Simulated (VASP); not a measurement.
Wanted: the native input for a VASP 6.6.1 run.

- Task: single point
- Functional: PBEsol
- Potentials or basis: VASP PAW PBE potentials, release 64 (Ra_sv, H)
- Cutoff: 500 eV
- k mesh: 6 × 6 × 6
- Occupations: gaussian, width 0.05 eV
- Spin: no spin polarisation
- Dipole correction: no
- Further INCAR settings: ALGO = Normal; EDIFF = 1e-06; NBANDS = 13

The structure of RaH2 lies in POSCAR:

```
RaH2
1.0
    0.0000000000      3.2064423300      3.2064423300
    3.2064423300      0.0000000000      3.2064423300
    3.2064423300      3.2064423300      0.0000000000
Ra H
1 2
Direct
    0.0000000000      0.0000000000      0.0000000000
    0.2500000000      0.2500000000      0.2500000000
    0.7500000000      0.7500000000      0.7500000000
```

One way to write it, as run:

INCAR

```
ALGO = Normal
EDIFF = 1E-6
ENCUT = 500
GGA = PS
GGA_COMPAT = F
ISIF = 2
ISMEAR = 0
LASPH = T
LCHARG = T
LELF = T
LREAL = F
LVHAR = T
LWAVE = F
NBANDS = 13
NELM = 120
PREC = Accurate
SIGMA = 0.05
```

KPOINTS

```
k-points
0
Gamma
  6 6 6
```

Potentials or basis: VASP PAW PBE potentials, release 64 (Ra_sv, H).

The run is started by

```bash
$ cat potpaw_PBE.64/Ra_sv/POTCAR potpaw_PBE.64/H/POTCAR > POTCAR
$ mpirun -np 1 vasp_std > vasp.out
```

It gave:

The pressure is 0.5 GPa and the band gap on the k mesh is 1.32 eV (least direct gap 1.40 eV).

Caveat: the PAW data sets were made with another functional, which shifts forces and pressure a little; spin-orbit coupling is left out, which moves the levels of the heavy elements.

Wall time 34 s on 1 thread of Intel(R) Xeon(R) Platinum 8488C (Sapphire Rapids), with other jobs on the host, peak memory 0.21 GiB.
